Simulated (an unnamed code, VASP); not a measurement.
**CaPb4: VASP beside the unnamed code**

```
CELL_PARAMETERS angstrom
-4.39236 4.39236 3.86389
4.39236 -4.39236 3.86389
4.39236 4.39236 -3.86389
ATOMIC_POSITIONS crystal
Pb 0.36250 0.79920 0.56330
Pb 0.79920 0.73590 0.43670
Pb 0.73590 0.79920 0.93670
Pb 0.79920 0.36250 0.06330
Pb 0.63750 0.20080 0.43670
Pb 0.20080 0.63750 0.93670
Pb 0.26410 0.20080 0.06330
Pb 0.20080 0.26410 0.56330
Ca 0.87500 0.12500 0.75000
Ca 0.12500 0.87500 0.25000
```

Alike in both runs: task single point; functional r2SCAN; k mesh 4 × 4 × 4; occupations gaussian, width 0.2724 eV; no spin polarisation.

|  | VASP | unnamed code |
| --- | --- | --- |
| version | VASP 6.6.1 | unnamed code |
| potentials or method | VASP PAW PBE potentials, release 64 (Pb_d, Ca_sv) | PAW plane waves |
| plane-wave cutoff (eV) | 520 | 500 |
| valence electrons in the cell | 132 | 132 |

|  | VASP | unnamed code | unnamed code less VASP |
| --- | --- | --- | --- |
| gap on the k mesh at the Fermi level (eV) | none | none | - |
| pressure (GPa) | 7.6 | 7.5 | -0.13 |
| traceless stress, the component that is largest in VASP (GPa) | 0.06 | 0.06 | -0.001 |
| rms of the force components (eV/Å) | 0.900 | 0.887 | -0.0121 |

VASP's potentials were made for PBE, not for r2SCAN. Atom by atom the forces differ by 0.012 eV/Å (rms over components). A gap of «none» marks a metal or a gap that the smearing closes.

Spin-orbit coupling is off throughout.

Time and hardware:

|  | VASP | unnamed code |
| --- | --- | --- |
| wall time | not given | 64 s |
| run on | 1 core | 1 thread |
| processor | Intel Xeon 8259CL | Arm Neoverse V1 |
| launch command | `mpirun -np 1 vasp_std > vasp.out` | `dft run input.yaml --threads 1 --pin off --max-ram 2560MiB --backend cpu --events-out ev --progress --plain --runs-dir out` |

Each run was timed once on a host shared with other jobs, which can slow it. A time includes anything else that the run computed. The unnamed code was a development build.
